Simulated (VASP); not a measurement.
Crystal: BaZrO3.

```xyz
5
Lattice="4.2000 0.0000 0.0000 0.0000 4.2000 0.0000 0.0000 0.0000 4.2000" Properties=species:S:1:pos:R:3 pbc="T T T"
Ba    0.0000    0.0000    0.0000
Zr    2.1000    2.1000    2.1000
O     2.1000    2.1000    0.0000
O     0.0000    2.1000    2.1000
O     2.1000    0.0000    2.1000
```

```yaml
Program: VASP 6.6.1
Task: relaxation of cell and atoms
Functional: LDA
Potentials_or_basis: VASP PAW LDA potentials, release 64 (Ba_sv, Zr_sv, O)
Cutoff: 600 eV
k_mesh: 6 × 6 × 6
Occupations: gaussian, width 0.02 eV
Spin: no spin polarisation
```

At the start: pressure -5.0 GPa; volume 14.82 Å³/atom.

Q: How do energy, volume and symmetry change on relaxing?

A: Over 6 steps the energy falls by 7.0 meV/atom and the volume is 14.37 Å³/atom (-3.0 %); space group Pm-3m (No. 221, to 0.1 Å) before and after.

The path:
| step | energy change (eV) | largest force (eV/Å) | pressure (GPa) | volume (Å³) |
| --- | --- | --- | --- | --- |
| 1 | 0.0000 | 0.0000 | -4.96 | 74.09 |
| 2 | 0.0192 | 0.0000 | 6.95 | 69.28 |
| 3 | -0.0352 | 0.0000 | -0.05 | 71.89 |
| 4 | -0.0352 | 0.0000 | 0.06 | 71.85 |
| 5 | -0.0352 | 0.0000 | -0.05 | 71.89 |
| 6 | -0.0352 | 0.0000 | 0.00 | 71.87 |

Final structure:
```cif
data_structure
_symmetry_space_group_name_H-M 'P 1'
_symmetry_Int_Tables_number 1
_cell_length_a 4.1577
_cell_length_b 4.1577
_cell_length_c 4.1577
_cell_angle_alpha 90.000
_cell_angle_beta 90.000
_cell_angle_gamma 90.000
_cell_volume 71.87
loop_
_atom_site_label
_atom_site_type_symbol
_atom_site_fract_x
_atom_site_fract_y
_atom_site_fract_z
_atom_site_occupancy
Ba1 Ba 0.00000 0.00000 0.00000 1
Zr1 Zr 0.50000 0.50000 0.50000 1
O1 O 0.50000 0.50000 0.00000 1
O2 O 0.00000 0.50000 0.50000 1
O3 O 0.50000 0.00000 0.50000 1
```

Timing: the LDA cell relaxation behind this (5 atoms in its input) took 2.7 min on one MPI rank of Intel Xeon 8481C. Launch command: `mpirun -np 1 vasp_std > vasp.out`. The host was shared, so the time is rough.
